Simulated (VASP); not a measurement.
Runs of VASP 6.6.1 on Sn3As. The structure is that of space group Pm-3m (No. 221), or close to it. The cells are those of the table. The cell was generated, and may not be a known phase.

```tsv
task	cell	k mesh	cutoff (eV)	gap on the mesh (eV)	pressure (GPa)	relaxed volume (Å³/atom)
relaxation of cell and atoms	relaxed from a = 4.546 Å, 4 atoms	4 × 4 × 4	600	none	0.0	25.58
single point	a = 4.695 Å, 4 atoms	10 × 10 × 10, shifted	500	none	0.1	-
single point	a = 4.546 Å, 4 atoms	4 × 4 × 4	520	none	6.0	-
relaxation of cell and atoms	relaxed from a = 4.676 Å, 4 atoms	10 × 10 × 10	600	none	0.0	(a)
single point	a = 4.676 Å, 4 atoms	4 × 4 × 4	520	none	0.0	-
single point	a = 4.695 Å, 4 atoms	10 × 10 × 10	520	none	0.0	-
```

Alike in all rows: level PBE; potentials or basis VASP PAW PBE potentials, release 64 (Sn_d, As); no spin polarisation; smearing gaussian 0.1 eV.

Q: Estimate the missing entries.

A: (a) 25.86.

Caveats: spin-orbit coupling is left out, which moves the levels of the heavy elements; the cell stands under pressure (at least some runs).

A k mesh can miss the band edges, and the runs leave out spin-orbit coupling on As, Sn.

A gap of «none» marks levels without a gap at the run's occupations.

Wall-clock times with 4 atoms in the input: PBE single point (4 runs), 39 s to 4.4 min each; PBE cell relaxation (2 runs), 1.7 to 11 min each. They ran on one MPI rank of Intel Xeon 8259CL or Intel Xeon 8481C. Launch command: `mpirun -np 1 vasp_std > vasp.out`. Each time covers all that its run computed. The hosts were shared, so the times are rough.
